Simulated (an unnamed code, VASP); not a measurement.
Two plane-wave programs on Li3GeN

```
Li Ge N
1.0
     1.84137    1.06311    5.40316
    -1.84137    1.06311    5.40316
     0.00000   -2.12623    5.40316
Li Ge N
3 1 1
Direct
  0.34557 0.34557 0.34557
  0.63778 0.63778 0.63778
  0.86760 0.86760 0.86760
  0.10462 0.10462 0.10462
  0.98643 0.98643 0.98643
```

Alike in both runs: functional PBE; k mesh 12 × 12 × 12; occupations gaussian, width 0.1 eV; no spin polarisation.

The unnamed code relaxed the structure, and its values are those at the end. VASP's run is a single point on that final structure, the one shown.

|  | VASP | unnamed code |
| --- | --- | --- |
| version | VASP 6.6.1 | unnamed code |
| potentials or method | VASP PAW PBE potentials, release 64 (Li_sv, Ge_d, N) | scalar-relativistic, plane waves, PAW |
| plane-wave cutoff (eV) | 520 | 420 |
| valence electrons in the cell | 28 | 28 |

VASP gave:

```
gap on the k mesh at the Fermi level (eV) : none
rms of the force components (eV/Å)        : 0.008
```

**Question.** Which values does the unnamed code return?

**Answer.** gap on the k mesh at the Fermi level (eV): none; rms of the force components (eV/Å): 0.000.

A gap of «none» marks a metal or a gap that the smearing closes.

Noted on VASP's run: the cutoff is under 1.25 times that of the potentials, so the pressure is a little rough.

How long it took:

- unnamed code: 92 s of wall time on 1 thread of an Intel Xeon 6975P-C (Granite Rapids), started by `dft run input.yaml --threads 1 --pin off --max-ram 2560MiB --backend cpu --events-out ev --progress --plain --runs-dir out`.

Each time is that of a single run on a shared host, so it is rough. The unnamed code's time covers its whole relaxation, of 8 steps. The unnamed code was a development build. These times show the scale of the cost.
